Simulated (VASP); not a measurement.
# K (Pm-3m) in VASP: a series of runs

K is run at these levels: PBEsol; tasks: relaxation of cell and atoms, single point.

All numbers are computed with VASP 6.6.1; they aren't measurements. Logs are shortened: lines on timing, memory, paths and dates and some standing lists are left out, and cuts for length are marked.

## Step 1: The cell of the first run

It takes space group Pm-3m (No. 221, cubic). The conventional cell has a = 4.280 Å, b = 4.280 Å, c = 4.280 Å, α = 90.00°, β = 90.00°, γ = 90.00°. Within 5.6 Å of K (site symmetry m-3m) lie 6 K at 4.28 Å.

This isn't the form of K at room conditions, which is bcc.

## Step 2: Relaxation of cell and atoms, PBEsol, target pressure 10 GPa, at which the enthalpy is minimised

INCAR

```
SYSTEM = K
PREC     = Accurate       ! precision mode
ENCUT    = 600            ! plane-wave cutoff, eV
EDIFF    = 1E-7           ! SCF threshold, eV
ISMEAR   = 1              ! smearing method
SIGMA    = 0.05           ! smearing width, eV
LREAL    = .False.        ! projectors in reciprocal space
LASPH    = .True.         ! aspherical terms in the spheres
NELM     = 100            ! most SCF steps
ALGO     = Normal         ! electronic algorithm
ISIF     = 3              ! what is computed and relaxed
LWAVE    = .False.        ! write WAVECAR
LCHARG   = .False.        ! write CHGCAR
GGA      = PS             ! functional
IBRION   = 2              ! ionic algorithm
NSW      = 80             ! ionic steps
EDIFFG   = -0.02          ! ionic threshold
PSTRESS  = 100.0
```

KPOINTS

```
regular mesh
0
Gamma
  10 10 10
  0 0 0
```

POSCAR

```
K
1.0
    4.2800000000      0.0000000000      0.0000000000
    0.0000000000      4.2800000000      0.0000000000
    0.0000000000      0.0000000000      4.2800000000
K
1
Direct
    0.0000000000      0.0000000000      0.0000000000
```

Potentials or basis: VASP PAW PBE potentials, release 64 (K_sv).

Command:

```
cat potpaw_PBE.64/K_sv/POTCAR > POTCAR
mpirun -np 1 vasp_std > vasp.out
```

OUTCAR:

```text
SYSTEM = K
   PREC = Accurate
   ENCUT = 600
   EDIFF = 1E-7
   ISMEAR = 1
   LREAL = .False.
   LASPH = .True.
   NELM = 100
   ISIF = 3
   GGA = PS
   IBRION = 2
   NSW = 80
   EDIFFG = -0.02
   PSTRESS = 100.0

 ion  position               nearest neighbor table
   1  0.000  0.000  0.000-

  LATTYP: Found a simple cubic cell.
 ALAT       =     4.2800000000

  Lattice vectors:

 A1 = (   4.2800000000,   0.0000000000,   0.0000000000)
 A2 = (   0.0000000000,   4.2800000000,   0.0000000000)
 A3 = (   0.0000000000,   0.0000000000,   4.2800000000)

Analysis of symmetry for initial positions (statically):
=====================================================================
 Subroutine PRICEL returns:
 Original cell was already a primitive cell.

 Routine SETGRP: Setting up the symmetry group for a
 simple cubic supercell.

 Subroutine GETGRP returns: Found 48 space group operations
 (whereof 48 operations were pure point group operations)
 out of a pool of 48 trial point group operations.

The static configuration has the point symmetry O_h .

Analysis of symmetry for dynamics (positions and initial velocities):
=====================================================================
 Subroutine PRICEL returns:
 Original cell was already a primitive cell.

 Routine SETGRP: Setting up the symmetry group for a
 simple cubic supercell.

 Subroutine GETGRP returns: Found 48 space group operations
 (whereof 48 operations were pure point group operations)
 out of a pool of 48 trial point group operations.

The dynamic configuration has the point symmetry O_h .

 Subroutine INISYM returns: Found 48 space group operations
 (whereof 48 operations are pure point group operations),
 and found     1 'primitive' translations

----------------------------------------------------------------------------------------

                                     Primitive cell

  volume of cell :      78.4028

  direct lattice vectors                    reciprocal lattice vectors
     4.280000000  0.000000000  0.000000000     0.233644860  0.000000000  0.000000000
     0.000000000  4.280000000  0.000000000     0.000000000  0.233644860  0.000000000
     0.000000000  0.000000000  4.280000000     0.000000000  0.000000000  0.233644860

  length of vectors
     4.280000000  4.280000000  4.280000000     0.233644860  0.233644860  0.233644860

  position of ions in fractional coordinates (direct lattice)
[... 70 lines left out ...]
   ICHARG =      2    charge: 1-file 2-atom 10-const
   ISPIN  =      1    spin polarized calculation?
   LNONCOLLINEAR =      F non collinear calculations
   LSORBIT =      F    spin-orbit coupling
   LASPH  =      T    aspherical Exc in radial PAW
   ENCUT  =  600.0 eV  44.10 Ry    6.64 a.u.   8.55  8.55  8.55*2*pi/ulx,y,z
   NELM   =    100;   NELMIN=  2; NELMDL= -5     # of ELM steps
   EDIFF  = 0.1E-06   stopping-criterion for ELM
   LREAL  =      F    real-space projection
   EDIFFG = -.2E-01   stopping-criterion for IOM
   NSW    =     80    number of steps for IOM
   IBRION =      2    ionic relax: 0-MD 1-quasi-New 2-CG
   NFREE  =      1    steps in history (QN), initial steepest desc. (CG)
   ISIF   =      3    stress and relaxation
   ISYM   =      2    0-nonsym 1-usesym 2-fastsym
   POTIM  = 0.5000    time-step for ionic-motion
   TEBEG  =    0.0;   TEEND  =   0.0 temperature during run
   PSTRESS=  100.0 pullay stress
   NELECT =       9.0000    total number of electrons
   NUPDOWN=      -1.0000    fix difference up-down
   EMIN   =  10.00;   EMAX   =-10.00  energy-range for DOS
   EFERMI =   0.00;   METHOD = LEGACY
   ISMEAR =     1;   SIGMA  =   0.05  broadening in eV -4-tet -1-fermi 0-gaus
   EFERMI_NEDOS =   21; number of points for ismear=-14 and -15
   IALGO  =     38    algorithm
   IMIX   =      4    mixing-type and parameters
     AMIX     =   0.40;   BMIX     =  1.00
     AMIX_MAG =   1.60;   BMIX_MAG =  1.00
  volume/ion in A,a.u.               =      78.40       529.09
  Fermi-wavevector in a.u.,A,eV,Ry     =   0.795631  1.503525  8.612886  0.633029
  Thomas-Fermi vector in A             =   1.901997
   LORBIT       =      0    0 simple, 1 ext, 2 COOP (PROOUT), +10 PAW based schemes
   GGA     = PS    functional components
   LHFCALC =     F    Hartree Fock is set to
   AEXX    =    0.0000 exact exchange contribution
   IVDW    =     0    specifies the selected vdW correction
   LEPSILON=     F    determine dielectric tensor
   LRPA    =     F    only Hartree local field effects (RPA)
 conjugate gradient relaxation of ions
 non-spin polarized calculation
 Methfessel and Paxton  Order N= 1 SIGMA  =   0.05
  energy-cutoff  :      600.00
  volume of cell :       78.40
 maximum number of plane-waves:      2642
 NGX is ok and might be reduce to    36

--------------------------------------- Ionic step        1  -------------------------------------------

 number of electron       9.0000000 magnetization

 Free energy of the ion-electron system (eV)
  ---------------------------------------------------
  ext. energy  EPLUGINS =         0.00000000
  ---------------------------------------------------
  free energy    TOTEN  =        -1.02503985 eV

  energy without entropy =       -1.02491574  energy(sigma->0) =       -1.02499848

 E-fermi :  -0.2232     XC(G=0):  -5.5340

 val. band max:       -0.2814595282   @ k =   0.4000   0.2000   0.2000
 cond. band min:      -0.2171661964   @ k =   0.5000   0.1000   0.0000
 fundamental gap:      0.0642933318
 Fermi energy:        -0.2232310942

 k-point     1 :       0.0000    0.0000    0.0000
  band No.  band energies     occupation
      1     -32.4691      2.00000
      2     -15.9689      2.00000
      3     -15.9689      2.00000
      4     -15.9689      2.00000
      5      -2.3517      2.00000
      6       2.6157      0.00000
      7       2.6157      0.00000
      8       5.9334      0.00000
[... 359 lines left out ...]
  energy  without entropy=       -0.3205984910  energy(sigma->0) =       -0.32034835

  enthalpy is  TOTEN    =         1.8076313554 eV   P V=        2.1278546401

[... ionic steps 4 to 14 ...]

--------------------------------------- Ionic step       15  -------------------------------------------

 number of electron       9.0000000 magnetization

------------------------ aborting loop because EDIFF is reached ----------------------------------------
[... 69 lines left out ...]
--------------------------------------- Ionic step       17  -------------------------------------------

 number of electron       9.0000000 magnetization

 Free energy of the ion-electron system (eV)
  ---------------------------------------------------
  ext. energy  EPLUGINS =         0.00000000
  ---------------------------------------------------
  free energy    TOTEN  =        -0.31810288 eV

  energy without entropy =       -0.31847485  energy(sigma->0) =       -0.31822687

 E-fermi :   2.2328     XC(G=0):  -8.0472

 val. band max:        2.2150025169   @ k =   0.4000   0.4000   0.0000
 cond. band min:       2.2421009546   @ k =   0.4000   0.3000   0.0000
 fundamental gap:      0.0270984376
 Fermi energy:         2.2328256030

 k-point     1 :       0.0000    0.0000    0.0000
  band No.  band energies     occupation
      1     -30.0880      2.00000
      2     -13.1595      2.00000
      3     -13.1595      2.00000
      4     -13.1595      2.00000
      5      -0.8798      2.00000
      6       4.7426      0.00000
      7       4.7426      0.00000
      8      10.6674      0.00000
[... 285 lines left out ...]
  energy  without entropy=       -0.3184748457  energy(sigma->0) =       -0.31822687

  enthalpy is  TOTEN    =         1.8076100191 eV   P V=        2.1257129039

 reached required accuracy - stopping structural energy minimisation
```

OSZICAR:

```text
N       E                     dE             d eps       ncg     rms          rms(c)
DAV:   1     0.534272189475E+02    0.53427E+02   -0.38772E+03   896   0.956E+02
DAV:   2     0.758937604784E+00   -0.52668E+02   -0.51663E+02   928   0.220E+02
DAV:   3    -0.984005019571E+00   -0.17429E+01   -0.17427E+01  1392   0.382E+01
[... 100 lines left out ...]
DAV:   3    -0.318101580907E+00    0.31785E-05   -0.13253E-05  1344   0.330E-02    0.936E-03
DAV:   4    -0.318102324477E+00   -0.74357E-06   -0.35734E-07  1272   0.591E-03    0.290E-03
DAV:   5    -0.318102764256E+00   -0.43978E-06   -0.61038E-07  1224   0.512E-03    0.765E-04
DAV:   6    -0.318102890420E+00   -0.12616E-06   -0.75603E-09   448   0.978E-04    0.129E-04
DAV:   7    -0.318102884743E+00    0.56767E-08   -0.91186E-10   448   0.363E-04
  17 F= 0.18076100E+01 E0= 0.18074860E+01  d E =-.198454E-04
```

CONTCAR:

```text
K
   1.00000000000000
     3.2414430600792592   -0.0000000000000000    0.0000000000000000
    -0.0000000000000000    3.2414430600792588    0.0000000000000000
    -0.0000000000000000    0.0000000000000000    3.2414430600792588
  K
     1
Direct
     0.0000000000000000    1.0000000000000000    1.0000000000000000

  0.00000000E+00  0.00000000E+00  0.00000000E+00
```

Run time: 2.7 min. Hardware: 1 thread of AMD EPYC 7R13 (Zen 3), shared host; peak memory 0.19 GiB.

Results:

```
Free energy                                                : -0.3181 eV
Relaxed volume                                             : 34.06 Å³/atom
Relaxed cell                                               : a = 3.241 Å, b = 3.241 Å, c = 3.241 Å, α = 90.00°, β = 90.00°, γ = 90.00°
Space group after relaxing (to 0.1 Å)                      : Pm-3m (No. 221)
Energy change on relaxing (the run minimises the enthalpy) : +706.9 meV/atom
Ionic steps                                                : 17
Pressure after relaxing                                    : 9.9 GPa
Band gap on the k mesh                                     : zero (an odd number of electrons rules out a gap without spin polarisation)
```

The path:
| step | energy change (eV) | largest force (eV/Å) | pressure (GPa) | volume (Å³) |
| --- | --- | --- | --- | --- |
| 1 | 0.0000 | 0.0000 | -0.09 | 78.40 |
| 2 | 0.6704 | 0.0000 | 9.43 | 34.66 |
| 3 | 0.7048 | 0.0000 | 9.89 | 34.09 |
| 4 | 0.7049 | 0.0000 | 9.88 | 34.09 |
| 5 | 0.7050 | 0.0000 | 9.89 | 34.09 |
| 6 | 0.7050 | 0.0000 | 9.89 | 34.09 |
| 7 | 0.7050 | 0.0000 | 9.89 | 34.09 |
| 8 | 0.7050 | 0.0000 | 9.89 | 34.09 |
| 9 | 0.7050 | 0.0000 | 9.89 | 34.09 |
| 10 | 0.7050 | 0.0000 | 9.89 | 34.09 |
| 11 | 0.7050 | 0.0000 | 9.89 | 34.09 |
| 12 | 0.7050 | 0.0000 | 9.88 | 34.09 |
| 13 | 0.7051 | 0.0000 | 9.88 | 34.09 |
| 14 | 0.7052 | 0.0000 | 9.89 | 34.09 |
| 15 | 0.7055 | 0.0000 | 9.90 | 34.08 |
| 16 | 0.7060 | 0.0000 | 9.90 | 34.07 |
| 17 | 0.7069 | 0.0000 | 9.91 | 34.06 |

Final structure:
```
CELL_PARAMETERS angstrom
3.24144 0.00000 0.00000
0.00000 3.24144 0.00000
0.00000 0.00000 3.24144
ATOMIC_POSITIONS crystal
K 0.00000 0.00000 0.00000
```

Caveat: the cell is relaxed towards a set pressure, so the run minimises the enthalpy, not the energy; the volume moved by over 15 % at a fixed basis, so the end points are rough; the PAW data sets were made with another functional, which shifts forces and pressure a little.

## Step 3: Single point, PBEsol

This run uses another cell than the first one, of 23.56 Å³/atom.

INCAR

```
SYSTEM = K
PREC = Accurate
ENCUT = 520
EDIFF = 1E-6
ISMEAR = 1
SIGMA = 0.05
LREAL = .False.
LASPH = .True.
NELM = 80
ALGO = Normal
ISIF = 2
LWAVE = .False.
LCHARG = .False.
GGA = PS
NBANDS = 10
```

KPOINTS is that of step 2.

POSCAR

```
K
1.0
    2.8666414772      0.0000000000      0.0000000000
    0.0000000000      2.8666414772      0.0000000000
    0.0000000000      0.0000000000      2.8666414772
K
1
Direct
    0.0000000000      0.0000000000      0.0000000000
```

Potentials or basis: VASP PAW PBE potentials, release 64 (K_sv).

Command:

```
cat potpaw_PBE.64/K_sv/POTCAR > POTCAR
mpirun -np 1 vasp_std > vasp.out
```

It took 6.7 s on 1 thread of Intel Xeon 8481C, shared host; peak memory 0.14 GiB.

Results (log left out):

| Quantity | Value |
| --- | --- |
| Free energy | 0.5973 eV |
| Pressure | 20.3 GPa |
| Band gap on the k mesh | zero (an odd number of electrons rules out a gap without spin polarisation) |

Levels at points of the mesh, in eV from the Fermi level:
| k point | band 3 | band 4 | band 5 | band 6 | band 7 | band 8 |
| --- | --- | --- | --- | --- | --- | --- |
| (0.00, 0.00, 0.00) | -15.08 | -15.08 | -2.94 | 2.07 | 2.07 | 10.04 |
| (0.50, 0.00, 0.00) | -14.85 | -14.85 | 1.21 | 2.03 | 3.30 | 6.24 |
| (0.50, 0.50, 0.00) | -16.91 | -14.64 | -1.16 | 3.88 | 7.22 | 7.22 |
| (0.50, 0.50, 0.50) | -16.51 | -16.51 | 1.13 | 1.13 | 1.13 | 6.54 |

Caveat: the cell stands under pressure; the PAW data sets were made with another functional, which shifts forces and pressure a little.

(Part 1 of 2 ends here.)

The gap in the log of VASP goes by the Fermi energy; the results here count the filled bands.